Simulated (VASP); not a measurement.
# SiS2 (P2_1/c) in VASP: electric field gradients with PBE

Aim: the electric field gradients of SiS2 with PBE.

All numbers are computed with VASP 6.6.1; they aren't measurements. Logs are shortened: lines on timing, memory, paths and dates and some standing lists are left out, and cuts for length are marked.

### 1 The cell of the first run

It takes space group P2_1/c (No. 14, monoclinic). Conventional cell: a = 6.424 Å, b = 7.947 Å, c = 5.880 Å, α = 90.00°, β = 104.07°, γ = 90.00°. Si (site symmetry 1) has 4 S at 2.13 to 2.14 Å and 1 Si at 2.77 Å within 2.8 Å. Within 2.8 Å of S (site symmetry 1) lie 2 Si at 2.13 to 2.14 Å. S (site symmetry 1) has 2 Si at 2.13 to 2.14 Å within 2.8 Å.

### 2 Electric field gradients, PBE

Input file INCAR:

```
SYSTEM = SiS2
  PREC = Accurate
  ENCUT = 520
  EDIFF = 1E-8
  ISMEAR = -1
  SIGMA = 0.02
  LREAL = .FALSE.
  LASPH = .TRUE.
  NELM = 100
  ALGO = Fast
  ISIF = 2
  LWAVE = .FALSE.
  LCHARG = .FALSE.
  GGA = PE
  LEFG = .TRUE.
  NBANDS = 44
```

Input file KPOINTS:

```
Automatic mesh
0
G
  5 4 5
  0 0 0
```

Input file POSCAR:

```
SiS2
1.0
    6.4239786121      0.0000000000      0.0000000000
    0.0000000000      7.9468562100      0.0000000000
   -1.4298059042      0.0000000000      5.7030704257
Si S
4 8
Direct
    0.1165934100      0.3645309400      0.6125687800
    0.8834065900      0.8645309400      0.8874312200
    0.8834065900      0.6354690600      0.3874312200
    0.1165934100      0.1354690600      0.1125687800
    0.2213822600      0.6032223500      0.5143794100
    0.7786177400      0.1032223500      0.9856205900
    0.7786177400      0.3967776500      0.4856205900
    0.2213822600      0.8967776500      0.0143794100
    0.2422652300      0.1464350100      0.4841640800
    0.7577347700      0.6464350100      0.0158359200
    0.7577347700      0.8535649900      0.5158359200
    0.2422652300      0.3535649900      0.9841640800
```

Potentials or basis: VASP PAW PBE potentials, release 64 (Si, S).

Run with:

```console
cat potpaw_PBE.64/Si/POTCAR potpaw_PBE.64/S/POTCAR > POTCAR
mpirun -np 1 vasp_std > vasp.out
```

OUTCAR:

```text
SYSTEM = SiS2
   PREC = Accurate
   ENCUT = 520
   EDIFF = 1E-8
   ISMEAR = -1
   LREAL = .FALSE.
   LASPH = .TRUE.
   NELM = 100
   ISIF = 2
   GGA = PE

 ion  position               nearest neighbor table
   1  0.117  0.365  0.613-   9 2.13   7 2.13   5 2.14  12 2.14   3 2.77
   2  0.883  0.865  0.887-  10 2.13   8 2.13   6 2.14  11 2.14   4 2.77
   3  0.883  0.635  0.387-  11 2.13   5 2.13   7 2.14  10 2.14   1 2.77
   4  0.117  0.135  0.113-  12 2.13   6 2.13   8 2.14   9 2.14   2 2.77
   5  0.221  0.603  0.514-   3 2.13   1 2.14
   6  0.779  0.103  0.986-   4 2.13   2 2.14
   7  0.779  0.397  0.486-   1 2.13   3 2.14
   8  0.221  0.897  0.014-   2 2.13   4 2.14
   9  0.242  0.146  0.484-   1 2.13   4 2.14
  10  0.758  0.646  0.016-   2 2.13   3 2.14
  11  0.758  0.854  0.516-   3 2.13   2 2.14
  12  0.242  0.354  0.984-   4 2.13   1 2.14

  LATTYP: Found a simple monoclinic cell.
 ALAT       =     5.8795711752
 B/A-ratio  =     1.3516047299
 C/A-ratio  =     1.0925930515
 COS(beta)  =    -0.2431820045

  Lattice vectors:

 A1 = (  -1.4298059042,   0.0000000000,   5.7030704257)
 A2 = (   0.0000000000,  -7.9468562100,   0.0000000000)
 A3 = (   6.4239786121,   0.0000000000,   0.0000000000)

Analysis of symmetry for initial positions (statically):
=====================================================================
 Subroutine PRICEL returns:
 Original cell was already a primitive cell.

 Routine SETGRP: Setting up the symmetry group for a
 simple monoclinic supercell.

 Subroutine GETGRP returns: Found  4 space group operations
 (whereof  2 operations were pure point group operations)
 out of a pool of  4 trial point group operations.

The static configuration has the point symmetry S_2 .
 The point group associated with its full space group is C_2h.

Analysis of symmetry for dynamics (positions and initial velocities):
=====================================================================
 Subroutine PRICEL returns:
 Original cell was already a primitive cell.

 Routine SETGRP: Setting up the symmetry group for a
 simple monoclinic supercell.

 Subroutine GETGRP returns: Found  4 space group operations
 (whereof  2 operations were pure point group operations)
 out of a pool of  4 trial point group operations.

The dynamic configuration has the point symmetry S_2 .
 The point group associated with its full space group is C_2h.

 Subroutine INISYM returns: Found  4 space group operations
 (whereof  2 operations are pure point group operations),
 and found     1 'primitive' translations

----------------------------------------------------------------------------------------

                                     Primitive cell

  volume of cell :     291.1442

  direct lattice vectors                    reciprocal lattice vectors
     6.423978612  0.000000000  0.000000000     0.155666770  0.000000000  0.039026919
     0.000000000  7.946856210  0.000000000     0.000000000  0.125835925  0.000000000
    -1.429805904  0.000000000  5.703070426     0.000000000  0.000000000  0.175344144

  length of vectors
     6.423978612  7.946856210  5.879571175     0.160484403  0.125835925  0.175344144

  position of ions in fractional coordinates (direct lattice)
     0.116593410  0.364530940  0.612568780
     0.883406590  0.864530940  0.887431220
     0.883406590  0.635469060  0.387431220
     0.116593410  0.135469060  0.112568780
     0.221382260  0.603222350  0.514379410
     0.778617740  0.103222350  0.985620590
     0.778617740  0.396777650  0.485620590
     0.221382260  0.896777650  0.014379410
     0.242265230  0.146435010  0.484164080
     0.757734770  0.646435010  0.015835920
     0.757734770  0.853564990  0.515835920
[... 106 lines left out ...]
   IMIX   =      4    mixing-type and parameters
     AMIX     =   0.40;   BMIX     =  1.00
     AMIX_MAG =   1.60;   BMIX_MAG =  1.00
  volume/ion in A,a.u.               =      24.26       163.73
  Fermi-wavevector in a.u.,A,eV,Ry     =   0.988019  1.867086 13.281764  0.976182
  Thomas-Fermi vector in A             =   2.119516
   LORBIT       =      0    0 simple, 1 ext, 2 COOP (PROOUT), +10 PAW based schemes
   GGA     = PE    functional components
   LHFCALC =     F    Hartree Fock is set to
   AEXX    =    0.0000 exact exchange contribution
   IVDW    =     0    specifies the selected vdW correction
   LEPSILON=     F    determine dielectric tensor
   LRPA    =     F    only Hartree local field effects (RPA)
 non-spin polarized calculation
 RMM-DIIS sequential band-by-band and
  energy-cutoff  :      520.00
  volume of cell :      291.14
 maximum number of plane-waves:      7870
   NGX = 23   NGY = 29   NGZ = 21

 number of electron      63.9999997 magnetization

 Free energy of the ion-electron system (eV)
  ---------------------------------------------------
  ext. energy  EPLUGINS =         0.00000000
  ---------------------------------------------------
  free energy    TOTEN  =       -62.56495524 eV

  energy without entropy =      -62.56495524  energy(sigma->0) =      -62.56495524

 E-fermi :   2.3943     XC(G=0):  -8.3304

 val. band max:        1.8906222619   @ k =   0.4000   0.5000   0.4000
 cond. band min:       5.1725629497   @ k =   0.0000   0.0000   0.0000
 fundamental gap:      3.2819406879
 Fermi energy:         2.3942874164

 k-point     1 :       0.0000    0.0000    0.0000
  band No.  band energies     occupation
      1     -12.2957      2.00000
      2     -11.4336      2.00000
      3     -11.1573      2.00000
      4     -10.0461      2.00000
      5      -9.8332      2.00000
      6      -9.7850      2.00000
[... 1117 lines left out ...]
     43       8.1765      0.00000
     44       8.2078      0.00000

 [... further k-points ...]

------------------------ aborting loop because EDIFF is reached ----------------------------------------

  FORCE on cell =-STRESS in cart. coord.  units (eV):
  Direction    XX          YY          ZZ          XY          YZ          ZX
  --------------------------------------------------------------------------------------
  -------------------------------------------------------------------------------------
  Total        3.4153492      3.5991919      2.9449659      0.0000000      0.0000000      0.3927778
  in kB       18.7947920     19.8064848     16.2062552      0.0000000      0.0000000      2.1614707
  external PRESSURE =      18.2691773 kB  Pullay stress =       0.0000000 kB

 VOLUME and BASIS-vectors are now :
 -----------------------------------------------------------------------------
  energy-cutoff  :      520.00
  volume of cell :      291.14
      direct lattice vectors                 reciprocal lattice vectors
     6.423978612  0.000000000  0.000000000     0.155666770  0.000000000  0.039026919
     0.000000000  7.946856210  0.000000000     0.000000000  0.125835925  0.000000000
    -1.429805904  0.000000000  5.703070426     0.000000000  0.000000000  0.175344144

 POSITION                                       TOTAL-FORCE (eV/Angst)
 -----------------------------------------------------------------------------------
     -0.12686      2.89687      3.49352        -0.018184     -0.006959     -0.023376
      4.40613      6.87030      5.06108         0.018184     -0.006959      0.023376
      5.12103      5.04998      2.20955         0.018184      0.006959      0.023376
      0.58804      1.07655      0.64199        -0.018184      0.006959     -0.023376
      0.68669      4.79372      2.93354         0.247562      0.140537      0.024538
      3.59258      0.82029      5.62106        -0.247562      0.140537     -0.024538
      4.30748      3.15313      2.76953        -0.247562     -0.140537     -0.024538
      1.40160      7.12656      0.08201         0.247562     -0.140537      0.024538
      0.86405      1.16370      2.76122         0.125299     -0.157479      0.110638
      4.84503      5.13713      0.09031        -0.125299     -0.157479     -0.110638
      4.13013      6.78316      2.94185        -0.125299      0.157479     -0.110638
      0.14914      2.80973      5.61276         0.125299      0.157479      0.110638
 -----------------------------------------------------------------------------------
    total drift:                               -0.000000     -0.000000      0.000000

  FREE ENERGIE OF THE ION-ELECTRON SYSTEM (eV)
  ---------------------------------------------------
  free  energy   TOTEN  =       -62.5649552365 eV

  energy  without entropy=      -62.5649552365  energy(sigma->0) =      -62.56495524

 Electric field gradients (V/A^2)
---------------------------------------------------------------------
 ion       V_xx      V_yy      V_zz      V_xy      V_xz      V_yz
---------------------------------------------------------------------
   1       1.334    -3.310     1.977     4.239    -4.662    -0.704
   2       1.334    -3.310     1.977    -4.239    -4.662     0.704
   3       1.334    -3.310     1.977     4.239    -4.662    -0.704
   4       1.334    -3.310     1.977    -4.239    -4.662     0.704
   5      24.633    51.886   -76.519   -13.357    53.504   -77.140
   6      24.633    51.886   -76.519    13.357    53.504    77.140
   7      24.633    51.886   -76.519   -13.357    53.504   -77.140
   8      24.633    51.886   -76.519    13.357    53.504    77.140
   9     -82.832    -0.809    83.641   -77.622    -0.966    53.061
  10     -82.832    -0.809    83.641    77.622    -0.966   -53.061
  11     -82.832    -0.809    83.641   -77.622    -0.966    53.061
  12     -82.832    -0.809    83.641    77.622    -0.966   -53.061
---------------------------------------------------------------------

 Electric field gradients after diagonalization (V/A^2)
 (convention: |V_zz| > |V_xx| > |V_yy|)
----------------------------------------------------------------------
 ion       V_xx      V_yy      V_zz     asymmetry (V_yy - V_xx)/ V_zz
----------------------------------------------------------------------
   1      -6.311    -1.163     7.474       0.689
   2      -6.311    -1.163     7.474       0.689
   3      -6.311    -1.163     7.474       0.689
   4      -6.311    -1.163     7.474       0.689
   5     104.902    20.456  -125.358       0.674
   6     104.902    20.456  -125.358       0.674
   7     104.902    20.456  -125.358       0.674
   8     104.902    20.456  -125.358       0.674
   9     116.456    16.598  -133.054       0.751
  10     116.456    16.598  -133.054       0.751
  11     116.456    16.598  -133.054       0.751
  12     116.456    16.598  -133.054       0.751
----------------------------------------------------------------------

           NMR quadrupolar parameters

 Cq : quadrupolar parameter    Cq=e*Q*V_zz/h
 eta: asymmetry parameters     (V_yy - V_xx)/ V_zz
 Q  : nuclear electric quadrupole moment in mb (millibarn)
----------------------------------------------------------------------
 ion       Cq(MHz)       eta       Q (mb)
----------------------------------------------------------------------
   1       0.018       0.689       1.000
   2       0.018       0.689       1.000
   3       0.018       0.689       1.000
   4       0.018       0.689       1.000
   5      -0.303       0.674       1.000
   6      -0.303       0.674       1.000
   7      -0.303       0.674       1.000
   8      -0.303       0.674       1.000
   9      -0.322       0.751       1.000
  10      -0.322       0.751       1.000
  11      -0.322       0.751       1.000
  12      -0.322       0.751       1.000
----------------------------------------------------------------------
```

Run time: 7.5 min. Hardware: 1 thread of Intel Xeon 6975P-C (Granite Rapids), shared host; peak memory 0.57 GiB.

Results:

```
Free energy                             : -62.5650 eV
Pressure                                : 1.8 GPa
Largest force                           : 0.286 eV/Å
Band gap on the k mesh                  : 3.28 eV (least direct gap 3.46 eV)
Largest electric field gradient by atom : Si +7.5; S -125.4, -133.1 (each value once) V/Å²
```

Forces on the atoms (eV/Å):
```
Si  -0.018 -0.007 -0.023
Si   0.018 -0.007  0.023
Si   0.018  0.007  0.023
Si  -0.018  0.007 -0.023
S    0.248  0.141  0.025
S   -0.248  0.141 -0.025
S   -0.248 -0.141 -0.025
S    0.248 -0.141  0.025
S    0.125 -0.157  0.111
S   -0.125 -0.157 -0.111
S   -0.125  0.157 -0.111
S    0.125  0.157  0.111
```

Electric field gradients, principal values (V/Å²):
| atom | least | middle | greatest (by size) |
| --- | --- | --- | --- |
| 1 Si | -1.163 | -6.311 | 7.474 |
| 2 Si | -1.163 | -6.311 | 7.474 |
| 3 Si | -1.163 | -6.311 | 7.474 |
| 4 Si | -1.163 | -6.311 | 7.474 |
| 5 S | 20.456 | 104.902 | -125.358 |
| 6 S | 20.456 | 104.902 | -125.358 |
| 7 S | 20.456 | 104.902 | -125.358 |
| 8 S | 20.456 | 104.902 | -125.358 |
| 9 S | 16.598 | 116.456 | -133.054 |
| 10 S | 16.598 | 116.456 | -133.054 |
| 11 S | 16.598 | 116.456 | -133.054 |
| 12 S | 16.598 | 116.456 | -133.054 |

Caveat: without QUAD_EFG the Cq values of the log hold for a quadrupole moment of 1 mb, not for the nuclei; an odd mesh through Γ misses points on the zone boundary, where band edges can lie; this functional lacks dispersion, which binds the layers, so the pressure and a relaxed spacing across them are unreliable.
